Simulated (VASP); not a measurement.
# CoSi2 (Fm-3m) in VASP: further runs, part 2 of 3

VASP 6.6.1. The steps go on from the part before.

### 3 Single point, PBE

This run uses another cell than the first one, of 12.83 Å³/atom.

Contents of INCAR:

```
SYSTEM = CoSi2
PREC = Accurate
ENCUT = 520
EDIFF = 1E-7
ISMEAR = 0
SIGMA = 0.1
LREAL = .FALSE.
LASPH = .TRUE.
NELM = 100
ALGO = Normal
ISIF = 2
LWAVE = .FALSE.
LCHARG = .FALSE.
GGA = PE
NBANDS = 16
```

Contents of KPOINTS:

```
regular mesh
0
G
  14 14 14
  0 0 0
```

Contents of POSCAR:

```
CoSi2
1.0
    0.0000000000      2.6799390440      2.6799390440
    2.6799390440      0.0000000000      2.6799390440
    2.6799390440      2.6799390440      0.0000000000
Co Si
1 2
Direct
    0.0000000000      0.0000000000      0.0000000000
    0.2500000000      0.2500000000      0.2500000000
    0.7500000000      0.7500000000      0.7500000000
```

Potentials or basis: VASP PAW PBE potentials, release 64 (Co, Si).

Run with:

```console
> cat potpaw_PBE.64/Co/POTCAR potpaw_PBE.64/Si/POTCAR > POTCAR
> mpirun -np 1 vasp_std > vasp.out
```

OUTCAR:

```text
SYSTEM = CoSi2
   PREC = Accurate
   ENCUT = 520
   EDIFF = 1E-7
   ISMEAR = 0
   LREAL = .FALSE.
   LASPH = .TRUE.
   NELM = 100
   ISIF = 2
   GGA = PE

 ion  position               nearest neighbor table
   1  0.000  0.000  0.000-   3 2.32   3 2.32   3 2.32   2 2.32   3 2.32   2 2.32   2 2.32   2 2.32

   2  0.250  0.250  0.250-   1 2.32   1 2.32   1 2.32   1 2.32   3 2.68   3 2.68   3 2.68   3 2.68
                             3 2.68   3 2.68
   3  0.750  0.750  0.750-   1 2.32   1 2.32   1 2.32   1 2.32   2 2.68   2 2.68   2 2.68   2 2.68
                             2 2.68   2 2.68

  LATTYP: Found a face centered cubic cell.
 ALAT       =     5.3598780880

  Lattice vectors:

 A1 = (   0.0000000000,   2.6799390440,   2.6799390440)
 A2 = (   2.6799390440,   0.0000000000,   2.6799390440)
 A3 = (   2.6799390440,   2.6799390440,   0.0000000000)

Analysis of symmetry for initial positions (statically):
=====================================================================
 Subroutine PRICEL returns:
 Original cell was already a primitive cell.

 Routine SETGRP: Setting up the symmetry group for a
 face centered cubic supercell.

 Subroutine GETGRP returns: Found 48 space group operations
 (whereof 48 operations were pure point group operations)
 out of a pool of 48 trial point group operations.

The static configuration has the point symmetry O_h .

Analysis of symmetry for dynamics (positions and initial velocities):
=====================================================================
 Subroutine PRICEL returns:
 Original cell was already a primitive cell.

 Routine SETGRP: Setting up the symmetry group for a
 face centered cubic supercell.

 Subroutine GETGRP returns: Found 48 space group operations
 (whereof 48 operations were pure point group operations)
 out of a pool of 48 trial point group operations.

The dynamic configuration has the point symmetry O_h .

 Subroutine INISYM returns: Found 48 space group operations
 (whereof 48 operations are pure point group operations),
 and found     1 'primitive' translations

----------------------------------------------------------------------------------------

                                     Primitive cell

  volume of cell :      38.4950

  direct lattice vectors                    reciprocal lattice vectors
     0.000000000  2.679939044  2.679939044    -0.186571408  0.186571408  0.186571408
     2.679939044  0.000000000  2.679939044     0.186571408 -0.186571408  0.186571408
     2.679939044  2.679939044  0.000000000     0.186571408  0.186571408 -0.186571408

  length of vectors
     3.790006142  3.790006142  3.790006142     0.323151157  0.323151157  0.323151157

  position of ions in fractional coordinates (direct lattice)
     0.000000000  0.000000000  0.000000000
     0.250000000  0.250000000  0.250000000
     0.750000000  0.750000000  0.750000000

  ion indices of the primitive-cell ions
   primitive index   ion index
                 1           1
                 2           2
                 3           3

----------------------------------------------------------------------------------------

 KPOINTS: regular mesh

Automatic generation of k-mesh.
 Grid dimensions read from file:
 generate k-points for:   14   14   14

 Generating k-lattice:

  Cartesian coordinates                     Fractional coordinates (reciprocal lattice)
    -0.013326529  0.013326529  0.013326529     0.071428571  0.000000000  0.000000000
     0.013326529 -0.013326529  0.013326529     0.000000000  0.071428571  0.000000000
     0.013326529  0.013326529 -0.013326529     0.000000000  0.000000000  0.071428571

  Length of vectors
     0.023082226  0.023082226  0.023082226

  Shift w.r.t. Gamma in fractional coordinates (k-lattice)
     0.000000000  0.000000000  0.000000000

 Subroutine IBZKPT returns following result:
 ===========================================

 Found    104 irreducible k-points:

 Following reciprocal coordinates:
            Coordinates               Weight
  0.000000  0.000000  0.000000      1.000000
  0.071429  0.000000  0.000000      8.000000
  0.142857  0.000000  0.000000      8.000000
  0.214286  0.000000  0.000000      8.000000
  0.285714  0.000000  0.000000      8.000000
  0.357143  0.000000  0.000000      8.000000
[... 16 lines left out ...]
  0.214286  0.142857  0.000000     24.000000
  0.285714  0.142857  0.000000     24.000000
 [... further k-points ...]
   k-points           NKPTS =    104   k-points in BZ     NKDIM =    104   number of bands    NBANDS=     16
   number of dos      NEDOS =    301   number of ions     NIONS =      3
   total plane-waves  NPLWV =  21952
   dimension x,y,z NGX =    28 NGY =   28 NGZ =   28
   dimension x,y,z NGXF=    56 NGYF=   56 NGZF=   56
   ions per type =               1   2
   NGX,Y,Z   is equivalent  to a cutoff of  12.28, 12.28, 12.28 a.u.
   NGXF,Y,Z  is equivalent  to a cutoff of  24.56, 24.56, 24.56 a.u.
 SYSTEM =  CoSi2
   PREC   = accura    normal or accurate (medium, high low for compatibility)
   ISTART =      0    job   : 0-new  1-cont  2-samecut
   ICHARG =      2    charge: 1-file 2-atom 10-const
   ISPIN  =      1    spin polarized calculation?
   LNONCOLLINEAR =      F non collinear calculations
   LSORBIT =      F    spin-orbit coupling
   LASPH  =      T    aspherical Exc in radial PAW
   ENCUT  =  520.0 eV  38.22 Ry    6.18 a.u.   7.05  7.05  7.05*2*pi/ulx,y,z
   NELM   =    100;   NELMIN=  2; NELMDL= -5     # of ELM steps
   EDIFF  = 0.1E-06   stopping-criterion for ELM
   LREAL  =      F    real-space projection
   EDIFFG = 0.1E-05   stopping-criterion for IOM
   NSW    =      0    number of steps for IOM
   IBRION =     -1    ionic relax: 0-MD 1-quasi-New 2-CG
   NFREE  =      0    steps in history (QN), initial steepest desc. (CG)
   ISIF   =      2    stress and relaxation
   ISYM   =      2    0-nonsym 1-usesym 2-fastsym
   POTIM  = 0.5000    time-step for ionic-motion
   TEBEG  =    0.0;   TEEND  =   0.0 temperature during run
   PSTRESS=    0.0 pullay stress
   NELECT =      17.0000    total number of electrons
   NUPDOWN=      -1.0000    fix difference up-down
   EMIN   =  10.00;   EMAX   =-10.00  energy-range for DOS
   EFERMI =   0.00;   METHOD = LEGACY
   ISMEAR =     0;   SIGMA  =   0.10  broadening in eV -4-tet -1-fermi 0-gaus
   EFERMI_NEDOS =   21; number of points for ismear=-14 and -15
   IALGO  =     38    algorithm
   IMIX   =      4    mixing-type and parameters
     AMIX     =   0.40;   BMIX     =  1.00
     AMIX_MAG =   1.60;   BMIX_MAG =  1.00
  volume/ion in A,a.u.               =      12.83        86.59
  Fermi-wavevector in a.u.,A,eV,Ry     =   1.246684  2.355890 21.146445  1.554220
  Thomas-Fermi vector in A             =   2.380850
   LORBIT       =      0    0 simple, 1 ext, 2 COOP (PROOUT), +10 PAW based schemes
   GGA     = PE    functional components
   LHFCALC =     F    Hartree Fock is set to
   AEXX    =    0.0000 exact exchange contribution
   IVDW    =     0    specifies the selected vdW correction
   LEPSILON=     F    determine dielectric tensor
   LRPA    =     F    only Hartree local field effects (RPA)
 non-spin polarized calculation
 Gauss-broadening in eV      SIGMA  =   0.10
  energy-cutoff  :      520.00
  volume of cell :       38.50
 maximum number of plane-waves:      1056
   NGX = 15   NGY = 15   NGZ = 15

 number of electron      16.9999995 magnetization

 Free energy of the ion-electron system (eV)
  ---------------------------------------------------
  ext. energy  EPLUGINS =         0.00000000
  ---------------------------------------------------
  free energy    TOTEN  =       -19.29741102 eV

  energy without entropy =      -19.29224574  energy(sigma->0) =      -19.29482838

 E-fermi :  10.0753     XC(G=0): -11.7362

 val. band max:       10.0723762244   @ k =   0.4286   0.2143   0.0714
 cond. band min:      10.0930212842   @ k =   0.3571   0.0714   0.0000
 fundamental gap:      0.0206450598
 Fermi energy:        10.0752549156

 k-point     1 :       0.0000    0.0000    0.0000
  band No.  band energies     occupation
      1      -3.0441      2.00000
      2       5.9960      2.00000
      3       5.9960      2.00000
      4       5.9960      2.00000
      5       8.1638      2.00000
      6       8.1638      2.00000
[... 433 lines left out ...]
      3       6.1319      2.00000
      4       6.2074      2.00000
      5       7.3398      2.00000
      6       8.3399      2.00000
[... 8 lines left out ...]
     15      18.3862      0.00000
     16      18.6366      0.00000

 [... further k-points ...]

------------------------ aborting loop because EDIFF is reached ----------------------------------------

  FORCE on cell =-STRESS in cart. coord.  units (eV):
  Direction    XX          YY          ZZ          XY          YZ          ZX
  --------------------------------------------------------------------------------------
  -------------------------------------------------------------------------------------
  Total       -0.0344154     -0.0344154     -0.0344154      0.0000000      0.0000000     -0.0000000
  in kB       -1.4323793     -1.4323793     -1.4323793      0.0000000      0.0000000     -0.0000000
  external PRESSURE =      -1.4323793 kB  Pullay stress =       0.0000000 kB

 VOLUME and BASIS-vectors are now :
 -----------------------------------------------------------------------------
  energy-cutoff  :      520.00
  volume of cell :       38.50
      direct lattice vectors                 reciprocal lattice vectors
     0.000000000  2.679939044  2.679939044    -0.186571408  0.186571408  0.186571408
     2.679939044  0.000000000  2.679939044     0.186571408 -0.186571408  0.186571408
     2.679939044  2.679939044  0.000000000     0.186571408  0.186571408 -0.186571408

 POSITION                                       TOTAL-FORCE (eV/Angst)
 -----------------------------------------------------------------------------------
      0.00000      0.00000      0.00000        -0.000000     -0.000000     -0.000000
      1.33997      1.33997      1.33997         0.000000      0.000000      0.000000
      4.01991      4.01991      4.01991        -0.000000     -0.000000     -0.000000
 -----------------------------------------------------------------------------------
    total drift:                               -0.000000     -0.000000      0.000000

  FREE ENERGIE OF THE ION-ELECTRON SYSTEM (eV)
  ---------------------------------------------------
  free  energy   TOTEN  =       -19.2974110199 eV

  energy  without entropy=      -19.2922457432  energy(sigma->0) =      -19.29482838
```

OSZICAR:

```text
N       E                     dE             d eps       ncg     rms          rms(c)
DAV:   1     0.593261310676E+02    0.59326E+02   -0.68250E+03  3352   0.101E+03
DAV:   2    -0.176751023989E+02   -0.77001E+02   -0.69071E+02  3752   0.202E+02
DAV:   3    -0.206621089239E+02   -0.29870E+01   -0.29290E+01  4368   0.436E+01
DAV:   4    -0.207143349167E+02   -0.52226E-01   -0.52181E-01  3968   0.555E+00
DAV:   5    -0.207158886008E+02   -0.15537E-02   -0.15536E-02  4360   0.969E-01    0.143E+01
DAV:   6    -0.244487818361E+02   -0.37329E+01   -0.24909E+01  3568   0.103E+02    0.180E+01
DAV:   7    -0.193244293230E+02    0.51244E+01   -0.11122E+01  4176   0.809E+01    0.318E+00
DAV:   8    -0.193301259057E+02   -0.56966E-02   -0.75841E-01  4000   0.580E+00    0.192E+00
DAV:   9    -0.192974177953E+02    0.32708E-01   -0.89790E-02  3952   0.557E+00    0.492E-01
DAV:  10    -0.192976179414E+02   -0.20015E-03   -0.70022E-03  4656   0.133E+00    0.151E-01
DAV:  11    -0.192973812804E+02    0.23666E-03   -0.93964E-04  4288   0.572E-01    0.326E-02
DAV:  12    -0.192974125144E+02   -0.31234E-04   -0.90274E-05  3872   0.685E-02    0.187E-02
DAV:  13    -0.192974104477E+02    0.20667E-05   -0.77385E-06  4392   0.427E-02    0.788E-03
DAV:  14    -0.192974108306E+02   -0.38287E-06   -0.10408E-06  5080   0.995E-03    0.312E-03
DAV:  15    -0.192974109505E+02   -0.11994E-06   -0.75765E-08  2544   0.512E-03    0.935E-04
DAV:  16    -0.192974110199E+02   -0.69380E-07   -0.34712E-08  2080   0.202E-03
   1 F= -.19297411E+02 E0= -.19294828E+02  d E =-.516528E-02
```

stdout:

```text
POSCAR found type information on POSCAR CoSi
 POSCAR found :  2 types and       3 ions
 scaLAPACK will be used
 LDA part: xc-table for (Slater+PW92), standard interpolation
 POSCAR, INCAR and KPOINTS ok, starting setup
 FFT: planning ... GRIDC
 FFT: planning ... GRID_SOFT
 FFT: planning ... GRID
 WAVECAR not read
 entering main loop
```

Run time: 1.9 min. Hardware: 1 thread of Intel Xeon 8259CL, shared host; peak memory 0.2 GiB.

What came out:

| Property | Result |
| --- | --- |
| Free energy | -19.2974 eV |
| Pressure | -0.1 GPa |
| Band gap on the k mesh | zero (an odd number of electrons rules out a gap without spin polarisation) |

Caveat: the run has no spin polarisation.

(Part 2 of 3 ends here.)

The gap in the log of VASP goes by the Fermi energy; the results here count the filled bands.